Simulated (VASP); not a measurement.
Input of a VASP 6.6.1 run:

POSCAR

```
MgS
1.0
    0.0667560700      2.5184650300      2.7068920500
    3.0521833800      0.1936562600      2.5799918600
    3.3922924900      2.7316739500     -0.1464528500
Mg S
1 1
Direct
    0.9960441600      0.0048933100      0.0057007100
    0.7539558400      0.7451066900      0.7442992900
```

The input INCAR.step1:

```
  PREC = Accurate
  ENCUT = 520
  EDIFF = 1E-5
  ISMEAR = -1
  SIGMA = 0.05
  LREAL = F
  LASPH = T
  NELM = 80
  ALGO = Normal
  ISIF = 2
  LWAVE = T
  LCHARG = F
  GGA = PE
  NBANDS = 11
```

Contents of INCAR.step2:

```
  PREC = Accurate
  ENCUT = 520
  EDIFF = 1E-6
  ISMEAR = -1
  SIGMA = 0.05
  LREAL = F
  LASPH = T
  NELM = 80
  ALGO = Normal
  ISIF = 2
  LWAVE = F
  LCHARG = F
  GGA = PE
  LHFCALC = T
  AEXX = 0.2
  HFSCREEN = 0.2
  PRECFOCK = Normal
  ISTART = 1
  NBANDS = 11
```

The input KPOINTS:

```
Automatic mesh
0
Gamma
  5 5 4
```

Potentials or basis: VASP PAW PBE potentials, release 64 (Mg, S).

Launch:

```bash
$ cat potpaw_PBE.64/Mg/POTCAR potpaw_PBE.64/S/POTCAR > POTCAR
$ cp INCAR.step1 INCAR
$ mpirun -np 1 vasp_std > vasp.out
$ cp INCAR.step2 INCAR
$ mpirun -np 1 vasp_std > vasp.out
```

(1) Predict the band gap on the k mesh.

(2) What does it give for the largest force?

(3) Estimate the pressure.

Results:

(1) 3.56 eV (least direct gap 3.65 eV).

(2) 1.768 eV/Å.

(3) 3.8 GPa.

Caveat: the k points lie up to 0.42 Å⁻¹ apart; the PAW data sets were made with another functional, which shifts forces and pressure a little.

Cost: the VASP run behind this (2 atoms in its input) took 21 min of wall time on one MPI rank of Intel Xeon Platinum 8259CL (Skylake/Cascade Lake). The host was shared, so the time is rough.
